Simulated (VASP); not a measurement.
Input of a VASP 6.6.1 run:

INCAR

```
  ALGO = Normal
  EDIFF = 1E-6
  ENCUT = 600
  GGA = PE
  GGA_COMPAT = F
  ISIF = 2
  ISMEAR = 0
  LASPH = T
  LCHARG = F
  LREAL = F
  LWAVE = F
  NBANDS = 42
  NELM = 120
  PREC = Accurate
  SIGMA = 0.2
```

KPOINTS

```
k-points
0
Gamma
  4 4 4
```

Contents of POSCAR:

```
Ta5Cu
1.0
    5.3566085849      0.0000000000      0.0000000000
    0.0000000000      5.3566085849      0.0000000000
    0.0000000000      0.0000000000      5.3566085849
Ta Cu
5 1
Direct
    0.7595207890      0.7595207890      0.7595207890
    0.2404792110      0.2404792110      0.7595207890
    0.2404792110      0.7595207890      0.2404792110
    0.7595207890      0.2404792110      0.2404792110
    0.5000000000      0.5000000000      0.5000000000
    0.0000000000      0.0000000000      0.0000000000
```

Potentials or basis: VASP PAW PBE potentials, release 64 (Ta_pv, Cu).

Run with:

```bash
$ cat potpaw_PBE.64/Ta_pv/POTCAR potpaw_PBE.64/Cu/POTCAR > POTCAR
$ mpirun -np 1 vasp_std > vasp.out
```

Predict the pressure.

1.0 GPa.

Predict the band gap on the k mesh.

zero (bands 33 and 34 overlap by 0.51 eV).

Forces in eV/Å, atoms in the order of the input:
```
Ta   0.016  0.016  0.016
Ta  -0.016 -0.016  0.016
Ta  -0.016  0.016 -0.016
Ta   0.016 -0.016 -0.016
Ta   0.000  0.000  0.000
Cu   0.000  0.000  0.000
```

Caveat: spin-orbit coupling is left out, which moves the levels of the heavy elements.

Time and hardware: the PBE single point behind this (6 atoms in its input) took 2.1 min of wall time on one MPI rank of Intel Xeon (Emerald Rapids). The host was shared with other jobs, which can slow a run.
